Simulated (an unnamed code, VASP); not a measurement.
# Two plane-wave programs on TaN

```
CELL_PARAMETERS angstrom
5.45961 0.00000 0.00000
-2.72981 4.72816 0.00000
0.00000 0.00000 2.91036
ATOMIC_POSITIONS crystal
Ta 0.33333 0.66667 0.50000
Ta 0.66667 0.33333 0.50000
Ta 0.00000 0.00000 0.00000
N 0.39241 0.00000 0.00000
N 0.60759 0.60759 0.00000
N 0.00000 0.39241 0.00000
```

Change from the starting cell: strain +0.050 along x and y, +0.000 along z, atoms carried along.

Alike in both runs: task single point; functional r2SCAN; k mesh 12 × 12 × 16; occupations gaussian, width 0.15 eV; no spin polarisation.

|  | VASP | unnamed code |
| --- | --- | --- |
| version | VASP 6.6.1 | unnamed code |
| potentials or method | VASP PAW PBE potentials, release 64 (Ta_pv, N) | scalar-relativistic, plane waves, PAW |
| plane-wave cutoff (eV) | 660 | 500 |
| valence electrons in the cell | 48 | 54 |

|  | VASP | unnamed code | unnamed code less VASP |
| --- | --- | --- | --- |
| gap on the k mesh at the Fermi level (eV) | none | none | - |
| pressure (GPa) | -24.4 | -25.5 | -1.06 |
| traceless stress, the component that is largest in VASP (GPa) | 12.81 | 12.83 | +0.020 |
| rms of the force components (eV/Å) | 0.173 | 0.168 | -0.0048 |

VASP's potentials were made for PBE, not for r2SCAN. Atom by atom the forces differ by 0.005 eV/Å (rms over components). A gap of «none» marks a metal or a gap that the smearing closes. With one functional, cell and mesh, what is left measures potentials, basis and numerics. VASP's potentials hold 48 valence electrons a cell and the unnamed code's 54, so a difference there can come from the potentials and not from the codes.

Neither program's run includes spin-orbit coupling.

Cost of the runs:

- unnamed code: 41 s of wall time on 2 threads of an Intel Xeon Platinum 8259CL (Skylake/Cascade Lake), started by `dft run input.yaml --threads 2 --pin off --max-ram 5120MiB --backend cpu --events-out ev --progress --plain --runs-dir out`.

Each time is that of a single run on a host shared with other jobs, which can slow it. A run may also have computed things that aren't shown. The unnamed code was a development build. These times show the scale of the cost.
